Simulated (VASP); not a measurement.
# PbO2 (P4_2/mnm) in VASP: further runs

The runs below take PbO2 through relaxation of cell and atoms, relaxation of shape and atoms at fixed volume, with PBE.

Everything below comes from runs of VASP 6.6.1. Logs are shortened: lines on timing, memory, paths and dates and some standing lists are left out, and cuts for length are marked.

## 1. The cell of the first run

It takes space group P4_2/mnm (No. 136, tetragonal). Conventional cell: a = 5.081 Å, b = 5.081 Å, c = 3.443 Å, α = 90.00°, β = 90.00°, γ = 90.00°. Within 2.9 Å of Pb (site symmetry mmm) lie 6 O at 2.21 Å. Within 2.9 Å of O (site symmetry m2m) lie 3 Pb at 2.21 Å and 1 O at 2.76 Å.

## 2. Relaxation of cell and atoms, PBE

Input file INCAR:

```
SYSTEM = PbO2
PREC     = Accurate       ! precision mode
ENCUT    = 600            ! plane-wave cutoff, eV
EDIFF    = 1E-6           ! SCF threshold, eV
ISMEAR   = 0              ! smearing method
SIGMA    = 0.1            ! smearing width, eV
LREAL    = .False.        ! projectors in reciprocal space
LASPH    = .True.         ! aspherical terms in the spheres
NELM     = 100            ! most SCF steps
ALGO     = Normal         ! electronic algorithm
ISIF     = 3              ! what is computed and relaxed
LWAVE    = .False.        ! write WAVECAR
LCHARG   = .False.        ! write CHGCAR
GGA      = PE             ! functional
IBRION   = 2              ! ionic algorithm
NSW      = 100            ! ionic steps
EDIFFG   = -0.005         ! ionic threshold
```

Input file KPOINTS:

```
regular mesh
0
Gamma
  8 8 10
  0 0 0
```

Input file POSCAR:

```
PbO2
1.0
    5.0810240895      0.0000000000      0.0000000000
    0.0000000000      5.0810240895      0.0000000000
    0.0000000000      0.0000000000      3.4425600361
Pb O
2 4
Direct
    0.0000000000      0.0000000000      0.0000000000
    0.5000000000      0.5000000000      0.5000000000
    0.3080075554      0.3080075554      0.0000000000
    0.1919924446      0.8080075554      0.5000000000
    0.6919924446      0.6919924446      0.0000000000
    0.8080075554      0.1919924446      0.5000000000
```

Potentials or basis: VASP PAW PBE potentials, release 64 (Pb_d, O).

Command:

```sh
$ cat potpaw_PBE.64/Pb_d/POTCAR potpaw_PBE.64/O/POTCAR > POTCAR
$ mpirun -np 1 vasp_std > vasp.out
```

OUTCAR:

```text
SYSTEM = PbO2
   PREC = Accurate
   ENCUT = 600
   EDIFF = 1E-6
   ISMEAR = 0
   LREAL = .False.
   LASPH = .True.
   NELM = 100
   ISIF = 3
   GGA = PE
   IBRION = 2
   NSW = 100
   EDIFFG = -0.005

 ion  position               nearest neighbor table
   1  0.000  0.000  0.000-   4 2.21   6 2.21   4 2.21   6 2.21   5 2.21   3 2.21   2 3.98   2 3.98
                             2 3.98   2 3.98   2 3.98   2 3.98   2 3.98   2 3.98
   2  0.500  0.500  0.500-   3 2.21   5 2.21   3 2.21   5 2.21   4 2.21   6 2.21   1 3.98   1 3.98
                             1 3.98   1 3.98   1 3.98   1 3.98   1 3.98   1 3.98
   3  0.308  0.308  0.000-   2 2.21   2 2.21   1 2.21
   4  0.192  0.808  0.500-   1 2.21   1 2.21   2 2.21
   5  0.692  0.692  0.000-   2 2.21   2 2.21   1 2.21
   6  0.808  0.192  0.500-   1 2.21   1 2.21   2 2.21

  LATTYP: Found a simple tetragonal cell.
 ALAT       =     5.0810240895
 C/A-ratio  =     0.6775327130

  Lattice vectors:

 A1 = (   5.0810240895,   0.0000000000,   0.0000000000)
 A2 = (   0.0000000000,   5.0810240895,   0.0000000000)
 A3 = (   0.0000000000,   0.0000000000,   3.4425600361)

Analysis of symmetry for initial positions (statically):
=====================================================================
 Subroutine PRICEL returns:
 Original cell was already a primitive cell.

 Routine SETGRP: Setting up the symmetry group for a
 simple tetragonal supercell.

 Subroutine GETGRP returns: Found 16 space group operations
 (whereof  8 operations were pure point group operations)
 out of a pool of 16 trial point group operations.

The static configuration has the point symmetry D_2h.
 The point group associated with its full space group is D_4h.

Analysis of symmetry for dynamics (positions and initial velocities):
=====================================================================
 Subroutine PRICEL returns:
 Original cell was already a primitive cell.

 Routine SETGRP: Setting up the symmetry group for a
 simple tetragonal supercell.

 Subroutine GETGRP returns: Found 16 space group operations
 (whereof  8 operations were pure point group operations)
 out of a pool of 16 trial point group operations.

The dynamic configuration has the point symmetry D_2h.
 The point group associated with its full space group is D_4h.

 Subroutine INISYM returns: Found 16 space group operations
 (whereof  8 operations are pure point group operations),
 and found     1 'primitive' translations

----------------------------------------------------------------------------------------

                                     Primitive cell

  volume of cell :      88.8759

  direct lattice vectors                    reciprocal lattice vectors
     5.081024089  0.000000000  0.000000000     0.196810718  0.000000000  0.000000000
     0.000000000  5.081024089  0.000000000     0.000000000  0.196810718  0.000000000
     0.000000000  0.000000000  3.442560036     0.000000000  0.000000000  0.290481499

  length of vectors
     5.081024089  5.081024089  3.442560036     0.196810718  0.196810718  0.290481499

  position of ions in fractional coordinates (direct lattice)
     0.000000000  0.000000000  0.000000000
     0.500000000  0.500000000  0.500000000
     0.308007555  0.308007555  0.000000000
     0.191992445  0.808007555  0.500000000
     0.691992445  0.691992445  0.000000000
     0.808007555  0.191992445  0.500000000

  ion indices of the primitive-cell ions
   primitive index   ion index
                 1           1
                 2           2
                 3           3
                 4           4
                 5           5
                 6           6

----------------------------------------------------------------------------------------

 KPOINTS: regular mesh

Automatic generation of k-mesh.
 Grid dimensions read from file:
 generate k-points for:    8    8   10

 Generating k-lattice:

  Cartesian coordinates                     Fractional coordinates (reciprocal lattice)
     0.024601340  0.000000000  0.000000000     0.125000000  0.000000000  0.000000000
     0.000000000  0.024601340  0.000000000     0.000000000  0.125000000  0.000000000
     0.000000000  0.000000000  0.029048150     0.000000000  0.000000000  0.100000000

  Length of vectors
     0.024601340  0.024601340  0.029048150

  Shift w.r.t. Gamma in fractional coordinates (k-lattice)
     0.000000000  0.000000000  0.000000000

 Subroutine IBZKPT returns following result:
 ===========================================

 Found     90 irreducible k-points:

 Following reciprocal coordinates:
            Coordinates               Weight
  0.000000  0.000000  0.000000      1.000000
  0.125000  0.000000  0.000000      4.000000
  0.250000  0.000000  0.000000      4.000000
  0.375000  0.000000  0.000000      4.000000
  0.500000  0.000000  0.000000      2.000000
  0.125000  0.125000  0.000000      4.000000
[... 16 lines left out ...]
  0.375000  0.125000  0.100000     16.000000
  0.500000  0.125000  0.100000      8.000000
 [... further k-points ...]
   k-points           NKPTS =     90   k-points in BZ     NKDIM =     90   number of bands    NBANDS=     31
   number of dos      NEDOS =    301   number of ions     NIONS =      6
   total plane-waves  NPLWV =  49392
   dimension x,y,z NGX =    42 NGY =   42 NGZ =   28
   dimension x,y,z NGXF=    84 NGYF=   84 NGZF=   56
   ions per type =               2   4
   NGX,Y,Z   is equivalent  to a cutoff of  13.74, 13.74, 13.52 a.u.
   NGXF,Y,Z  is equivalent  to a cutoff of  27.48, 27.48, 27.04 a.u.
 SYSTEM =  PbO2
   PREC   = accura    normal or accurate (medium, high low for compatibility)
   ISTART =      0    job   : 0-new  1-cont  2-samecut
   ICHARG =      2    charge: 1-file 2-atom 10-const
   ISPIN  =      1    spin polarized calculation?
   LNONCOLLINEAR =      F non collinear calculations
   LSORBIT =      F    spin-orbit coupling
   LASPH  =      T    aspherical Exc in radial PAW
   ENCUT  =  600.0 eV  44.10 Ry    6.64 a.u.  10.15 10.15  6.88*2*pi/ulx,y,z
   NELM   =    100;   NELMIN=  2; NELMDL= -5     # of ELM steps
   EDIFF  = 0.1E-05   stopping-criterion for ELM
   LREAL  =      F    real-space projection
   EDIFFG = -.5E-02   stopping-criterion for IOM
   NSW    =    100    number of steps for IOM
   IBRION =      2    ionic relax: 0-MD 1-quasi-New 2-CG
   NFREE  =      1    steps in history (QN), initial steepest desc. (CG)
   ISIF   =      3    stress and relaxation
   ISYM   =      2    0-nonsym 1-usesym 2-fastsym
   POTIM  = 0.5000    time-step for ionic-motion
   TEBEG  =    0.0;   TEEND  =   0.0 temperature during run
   PSTRESS=    0.0 pullay stress
   NELECT =      52.0000    total number of electrons
   NUPDOWN=      -1.0000    fix difference up-down
   EMIN   =  10.00;   EMAX   =-10.00  energy-range for DOS
[... 5 lines left out ...]
     AMIX     =   0.40;   BMIX     =  1.00
     AMIX_MAG =   1.60;   BMIX_MAG =  1.00
  volume/ion in A,a.u.               =      14.81        99.96
  Fermi-wavevector in a.u.,A,eV,Ry     =   1.369245  2.587498 25.508649  1.874833
  Thomas-Fermi vector in A             =   2.495138
   LORBIT       =      0    0 simple, 1 ext, 2 COOP (PROOUT), +10 PAW based schemes
   GGA     = PE    functional components
   LHFCALC =     F    Hartree Fock is set to
   AEXX    =    0.0000 exact exchange contribution
   IVDW    =     0    specifies the selected vdW correction
   LEPSILON=     F    determine dielectric tensor
   LRPA    =     F    only Hartree local field effects (RPA)
 conjugate gradient relaxation of ions
 non-spin polarized calculation
 Gauss-broadening in eV      SIGMA  =   0.10
  energy-cutoff  :      600.00
  volume of cell :       88.88
 maximum number of plane-waves:      2998
 NGX is ok and might be reduce to    42
   NGX = 21   NGY = 21   NGZ = 13

--------------------------------------- Ionic step        1  -------------------------------------------

 number of electron      51.9999979 magnetization

 Free energy of the ion-electron system (eV)
  ---------------------------------------------------
  ext. energy  EPLUGINS =         0.00000000
  ---------------------------------------------------
  free energy    TOTEN  =       -31.87700859 eV

  energy without entropy =      -31.87390914  energy(sigma->0) =      -31.87545887

------------------------ aborting loop because EDIFF is reached ----------------------------------------

  FORCE on cell =-STRESS in cart. coord.  units (eV):
  Direction    XX          YY          ZZ          XY          YZ          ZX
  --------------------------------------------------------------------------------------
  -------------------------------------------------------------------------------------
  Total        0.0501723      0.0501723      0.1638000      0.0000000      0.0000000      0.0000000
  in kB        0.9044631      0.9044631      2.9528435      0.0000000      0.0000000      0.0000000
  external PRESSURE =       1.5872566 kB  Pullay stress =       0.0000000 kB
[... 105 lines left out ...]
  energy  without entropy=      -31.8739432257  energy(sigma->0) =      -31.87552699

--------------------------------------- Ionic step        4  -------------------------------------------

 number of electron      51.9999980 magnetization

 Free energy of the ion-electron system (eV)
  ---------------------------------------------------
  ext. energy  EPLUGINS =         0.00000000
  ---------------------------------------------------
  free energy    TOTEN  =       -31.87712818 eV

  energy without entropy =      -31.87395571  energy(sigma->0) =      -31.87554194

 E-fermi :   3.7389     XC(G=0): -10.3673

 val. band max:        3.7105891569   @ k =   0.1250   0.1250   0.0000
 cond. band min:       3.7537109344   @ k =   0.0000   0.0000   0.1000
 fundamental gap:      0.0431217775
 Fermi energy:         3.7389293943

 k-point     1 :       0.0000    0.0000    0.0000
  band No.  band energies     occupation
      1     -14.2534      2.00000
      2     -14.2154      2.00000
      3     -12.6621      2.00000
      4     -12.6621      2.00000
      5     -11.7804      2.00000
      6     -11.6312      2.00000
[... 805 lines left out ...]
     30      10.3761      0.00000
     31      12.8434      0.00000

 [... further k-points ...]
[... 5 lines left out ...]
  --------------------------------------------------------------------------------------
  -------------------------------------------------------------------------------------
  Total       -0.0162828     -0.0162828      0.0198897      0.0000000      0.0000000      0.0000000
  in kB       -0.2931939     -0.2931939      0.3581403      0.0000000      0.0000000      0.0000000
  external PRESSURE =      -0.0760825 kB  Pullay stress =       0.0000000 kB
[... 21 lines left out ...]
  FREE ENERGIE OF THE ION-ELECTRON SYSTEM (eV)
  ---------------------------------------------------
  free  energy   TOTEN  =       -31.8771281762 eV

  energy  without entropy=      -31.8739557131  energy(sigma->0) =      -31.87554194

 reached required accuracy - stopping structural energy minimisation
```

Run time: 6.1 min. Hardware: 1 thread of Intel Xeon 6975P-C (Granite Rapids), shared host; peak memory 0.4 GiB.

Results:

- Free energy: -31.8771 eV
- Relaxed volume: 14.83 Å³/atom
- Relaxed cell: a = 5.081 Å, b = 5.081 Å, c = 3.446 Å, α = 90.00°, β = 90.00°, γ = 90.00°
- Space group after relaxing (to 0.05 Å): P4_2/mnm (No. 136)
- Energy gained by relaxing: 0.0 meV/atom
- Ionic steps: 4
- Pressure after relaxing: 0.0 GPa

Step by step:
```
step  energy change (eV)  largest force (eV/Å)  pressure (GPa)  volume (Å³)
   1              0.0000                0.0153            0.16        88.88
   2             -0.0001                0.0001           -0.12        89.06
   3             -0.0001                0.0047           -0.04        89.00
   4             -0.0001                0.0013           -0.01        88.98
```

Final structure:
```
CELL_PARAMETERS angstrom
5.08122 0.00000 0.00000
0.00000 5.08122 0.00000
0.00000 0.00000 3.44627
ATOMIC_POSITIONS crystal
Pb 0.00000 0.00000 0.00000
Pb 0.50000 0.50000 0.50000
O 0.30790 0.30790 0.00000
O 0.19210 0.80790 0.50000
O 0.69210 0.69210 0.00000
O 0.80790 0.19210 0.50000
```

Caveat: spin-orbit coupling is left out, which moves the levels of the heavy elements.

## 3. Relaxation of cell and atoms, PBE

This run uses another cell than the first one, of 14.77 Å³/atom, 0.997 times its volume.

Input file INCAR:

```
SYSTEM = PbO2
ALGO = Normal ; EDIFF = 1E-6
EDIFFG = -0.005 ; ENCUT = 600
GGA = PE ; IBRION = 2
ISIF = 3 ; ISMEAR = 0
LASPH = .True. ; LCHARG = .False.
LREAL = .False. ; LWAVE = .False.
NELM = 100 ; NSW = 100
PREC = Accurate ; SIGMA = 0.01
```

Input file KPOINTS:

```
k-points
0
Gamma
  8 8 10
  0 0 0
```

Input file POSCAR:

```
PbO2
1.0
    5.0683961788      0.0000000000      0.0000000000
    0.0000000000      5.0683961788      0.0000000000
    0.0000000000      0.0000000000      3.4496309358
Pb O
2 4
Direct
    0.0000000000      0.0000000000      0.0000000000
    0.5000000000      0.5000000000      0.5000000000
    0.3080562802      0.3080562802      0.0000000000
    0.1919437198      0.8080562802      0.5000000000
    0.6919437198      0.6919437198      0.0000000000
    0.8080562802      0.1919437198      0.5000000000
```

Potentials or basis: VASP PAW PBE potentials, release 64 (Pb_d, O).

Command:

```sh
$ cat potpaw_PBE.64/Pb_d/POTCAR potpaw_PBE.64/O/POTCAR > POTCAR
$ mpirun -np 1 vasp_std > vasp.out
```

OUTCAR:

```text
SYSTEM = PbO2
   EDIFF = 1E-6
   EDIFFG = -0.005
   ENCUT = 600
   GGA = PE
   IBRION = 2
   ISIF = 3
   ISMEAR = 0
   LASPH = .True.
   LREAL = .False.
   NELM = 100
   NSW = 100
   PREC = Accurate

 ion  position               nearest neighbor table
   1  0.000  0.000  0.000-   4 2.21   6 2.21   4 2.21   6 2.21   5 2.21   3 2.21   2 3.98   2 3.98
                             2 3.98   2 3.98   2 3.98   2 3.98   2 3.98   2 3.98
   2  0.500  0.500  0.500-   3 2.21   5 2.21   3 2.21   5 2.21   4 2.21   6 2.21   1 3.98   1 3.98
                             1 3.98   1 3.98   1 3.98   1 3.98   1 3.98   1 3.98
   3  0.308  0.308  0.000-   2 2.21   2 2.21   1 2.21
   4  0.192  0.808  0.500-   1 2.21   1 2.21   2 2.21
   5  0.692  0.692  0.000-   2 2.21   2 2.21   1 2.21
   6  0.808  0.192  0.500-   1 2.21   1 2.21   2 2.21

  LATTYP: Found a simple tetragonal cell.
 ALAT       =     5.0683961788
 C/A-ratio  =     0.6806158820

  Lattice vectors:

 A1 = (   5.0683961788,   0.0000000000,   0.0000000000)
 A2 = (   0.0000000000,   5.0683961788,   0.0000000000)
 A3 = (   0.0000000000,   0.0000000000,   3.4496309358)

Analysis of symmetry for initial positions (statically):
=====================================================================
[... 186 lines left out ...]

  FORCE on cell =-STRESS in cart. coord.  units (eV):
  Direction    XX          YY          ZZ          XY          YZ          ZX
  --------------------------------------------------------------------------------------
  -------------------------------------------------------------------------------------
  Total        0.2220032      0.2220032      0.1443917      0.0000000      0.0000000      0.0000000
  in kB        4.0138034      4.0138034      2.6105932      0.0000000      0.0000000      0.0000000
  external PRESSURE =       3.5460666 kB  Pullay stress =       0.0000000 kB
[... 147 lines left out ...]
--------------------------------------- Ionic step        5  -------------------------------------------

 number of electron      51.9999982 magnetization

 Free energy of the ion-electron system (eV)
  ---------------------------------------------------
  ext. energy  EPLUGINS =         0.00000000
  ---------------------------------------------------
  free energy    TOTEN  =       -31.87481186 eV

  energy without entropy =      -31.87471849  energy(sigma->0) =      -31.87476518

 E-fermi :   3.7171     XC(G=0): -10.3709

 val. band max:        3.7136770675   @ k =   0.1250   0.1250   0.0000
 cond. band min:       3.7174465435   @ k =   0.1250   0.1250   0.0000
 fundamental gap:      0.0037694761
 Fermi energy:         3.7170704089

 k-point     1 :       0.0000    0.0000    0.0000
  band No.  band energies     occupation
      1     -14.2495      2.00000
      2     -14.2116      2.00000
      3     -12.6568      2.00000
      4     -12.6568      2.00000
      5     -11.7765      2.00000
      6     -11.6261      2.00000
[... 805 lines left out ...]
     30      10.3826      0.00000
     31      12.8567      0.00000

 [... further k-points ...]
[... 5 lines left out ...]
  --------------------------------------------------------------------------------------
  -------------------------------------------------------------------------------------
  Total        0.0078561      0.0078561      0.0037787      0.0000000      0.0000000      0.0000000
  in kB        0.1415437      0.1415437      0.0680816      0.0000000      0.0000000      0.0000000
  external PRESSURE =       0.1170564 kB  Pullay stress =       0.0000000 kB
[... 21 lines left out ...]
  FREE ENERGIE OF THE ION-ELECTRON SYSTEM (eV)
  ---------------------------------------------------
  free  energy   TOTEN  =       -31.8748118625 eV

  energy  without entropy=      -31.8747184900  energy(sigma->0) =      -31.87476518

 reached required accuracy - stopping structural energy minimisation
```

CONTCAR:

```text
PbO2
   1.00000000000000
     5.0792866419397109   -0.0000000000000000    0.0000000000000000
     0.0000000000000000    5.0792866419397109    0.0000000000000000
     0.0000000000000000    0.0000000000000000    3.4468256207821639
  Pb              O
     2     4
Direct
     0.0000000000000000    0.0000000000000000    0.0000000000000000
     0.5000000000000000    0.5000000000000000    0.5000000000000000
     0.3078531577826027    0.3078531577826027    0.0000000000000000
     0.1921468422173973    0.8078531577826027    0.5000000000000000
     0.6921468422173973    0.6921468422173973    0.0000000000000000
     0.8078531577826027    0.1921468422173973    0.5000000000000000

  0.00000000E+00  0.00000000E+00  0.00000000E+00
  0.00000000E+00  0.00000000E+00  0.00000000E+00
  0.00000000E+00  0.00000000E+00  0.00000000E+00
  0.00000000E+00  0.00000000E+00  0.00000000E+00
  0.00000000E+00  0.00000000E+00  0.00000000E+00
  0.00000000E+00  0.00000000E+00  0.00000000E+00
```

It took 4.1 min on 1 thread of Intel Xeon 6975P-C (Granite Rapids), shared host; peak memory 0.38 GiB.

Results:

- Free energy: -31.8748 eV
- Relaxed volume: 14.82 Å³/atom
- Relaxed cell: a = 5.079 Å, b = 5.079 Å, c = 3.447 Å, α = 90.00°, β = 90.00°, γ = 90.00°
- Space group after relaxing (to 0.05 Å): P4_2/mnm (No. 136)
- Energy gained by relaxing: 0.1 meV/atom
- Ionic steps: 5
- Pressure after relaxing: 0.0 GPa
- Largest force after relaxing: 0.004 eV/Å
- Band gap on the k mesh: 0.00 eV, direct

Forces on the atoms (eV/Å):
```
Pb   0.000  0.000  0.000
Pb   0.000  0.000  0.000
O    0.003  0.003  0.000
O   -0.003  0.003  0.000
O   -0.003 -0.003  0.000
O    0.003 -0.003  0.000
```

The path:
| step | energy change (eV) | largest force (eV/Å) | pressure (GPa) | volume (Å³) |
| --- | --- | --- | --- | --- |
| 1 | 0.0000 | 0.0204 | 0.35 | 88.62 |
| 2 | -0.0003 | 0.0019 | -0.19 | 89.04 |
| 3 | -0.0004 | 0.0049 | -0.03 | 88.91 |
| 4 | -0.0004 | 0.0012 | -0.01 | 88.92 |
| 5 | -0.0005 | 0.0044 | 0.01 | 88.93 |

Final structure:
```yaml
crystal:
  lattice:
    - [5.07929, 0.00000, 0.00000]
    - [0.00000, 5.07929, 0.00000]
    - [0.00000, 0.00000, 3.44683]
  atoms:
    - { symbol: Pb, position: [0.00000, 0.00000, 0.00000] }
    - { symbol: Pb, position: [0.50000, 0.50000, 0.50000] }
    - { symbol: O, position: [0.30785, 0.30785, 0.00000] }
    - { symbol: O, position: [0.19215, 0.80785, 0.50000] }
    - { symbol: O, position: [0.69215, 0.69215, 0.00000] }
    - { symbol: O, position: [0.80785, 0.19215, 0.50000] }
```

Caveat: spin-orbit coupling is left out, which moves the levels of the heavy elements.

(Part 1 of 2 ends here.)
